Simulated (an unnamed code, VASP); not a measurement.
WCl4F2 in VASP and in the unnamed code

```
W Cl F
1.0
     5.74568    0.00000    0.00000
     2.87284    4.97591    0.00000
     2.87284    1.65864    5.20237
W Cl F
1 4 2
Cartesian
  0.0000 0.0000 0.0000
  6.7023 4.9776 3.9538
  6.7052 1.6586 3.9538
  4.7862 4.9759 1.2486
  4.7890 1.6570 1.2486
  3.6571 3.0171 4.1723
  7.8342 3.6175 1.0301
```

Alike in both runs: task relaxation of cell and atoms; functional PBE; k mesh 3 × 3 × 3; occupations gaussian, width 0.15 eV; no spin polarisation.

```csv
,VASP,unnamed code
version,VASP 6.6.1,unnamed code
potentials or method,"VASP PAW PBE potentials, release 64 (W_sv, Cl, F), cutoff 600 eV","scalar-relativistic, plane waves, PAW"
valence electrons in the cell,56,56
```

```tsv
	VASP	unnamed code	unnamed code less VASP
gap on the k mesh at the Fermi level, each at its own relaxed structure (eV)	1.81	1.81	+0.005
relaxed volume (Å³/atom)	28.57	29.20	+0.631
relaxed cell length with the largest relative difference (Å)	6.402	6.477	+0.0752
```

The k mesh is coarse, so the values compare programs but aren't converged. Neither program's run includes spin-orbit coupling. Noted on VASP's run: the volume moved by over 15 %.

Run times:

- unnamed code: 13 s of wall time on 1 thread of an AMD EPYC 9R45 (Zen 5), started by `dft run input.yaml --threads 1 --pin off --max-ram 2560MiB --backend cpu --events-out ev --progress --plain --runs-dir out`.

Each time is that of a single run on a shared host, so it is rough. The unnamed code's time covers its whole relaxation, of 8 steps. The unnamed code was a development build. These times show the scale of the cost.
